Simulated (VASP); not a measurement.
## GaP: single point with HSE06

The system is GaP.

```
Ga P
1.0
    -0.02058    2.72606    2.74663
     2.72606   -0.02058    2.74663
     2.70548    2.70548    0.00000
Ga P
1 1
Direct
  0.99899 0.99899 0.00101
  0.25101 0.25101 0.24899
```

- Program: VASP 6.6.1
- Task: single point
- Functional: HSE06
- Potentials or basis: VASP PAW PBE potentials, release 64 (Ga_d, P)
- Cutoff: 400 eV
- k mesh: 6 × 6 × 6
- Occupations: gaussian, width 0.01 eV
- Spin: no spin polarisation
- Dipole correction: no
- Grid for exact exchange (PRECFOCK): Normal
- Further INCAR settings: ALGO = Normal; EDIFF = 1e-06; NBANDS = 16
- Share of exact exchange: 0.25
- Screening parameter: 0.2079 1/Å

| Quantity | Value |
| --- | --- |
| Pressure | -0.4 GPa |
| Largest force | 0.003 eV/Å |
| Band gap on the k mesh | 2.22 eV (least direct gap 2.63 eV) |

Forces on the atoms (eV/Å):
```
Ga   0.000  0.000  0.003
P    0.000  0.000 -0.003
```

Stress tensor (GPa, compression positive):
```
-0.19  1.09  0.00
 1.09 -0.19  0.00
 0.00  0.00 -0.83
```

Levels at points of the mesh, in eV from the valence-band top:
```
           k point  band 7  band 8  band 9  band 10  band 11  band 12
(0.00, 0.00, 0.00)   -0.12   -0.11    0.00     2.63     4.60     4.72
(0.50, 0.00, 0.00)   -7.27   -1.29   -1.18     2.48     5.53     5.64
(0.50, 0.50, 0.00)   -7.40   -3.03   -2.84     2.22     2.60    11.89
(0.00, 0.00, 0.50)   -7.24   -1.32   -1.30     2.32     5.50     5.51
(0.50, 0.00, 0.50)   -7.34   -2.99   -2.98     2.22     2.47    11.87
```

Run time: 2.8 h on 1 thread of Intel Xeon 8259CL (shared host), peak memory 0.29 GiB.

Caveat: the PAW data sets were made with another functional, which shifts forces and pressure a little. A k mesh can miss the band edges.
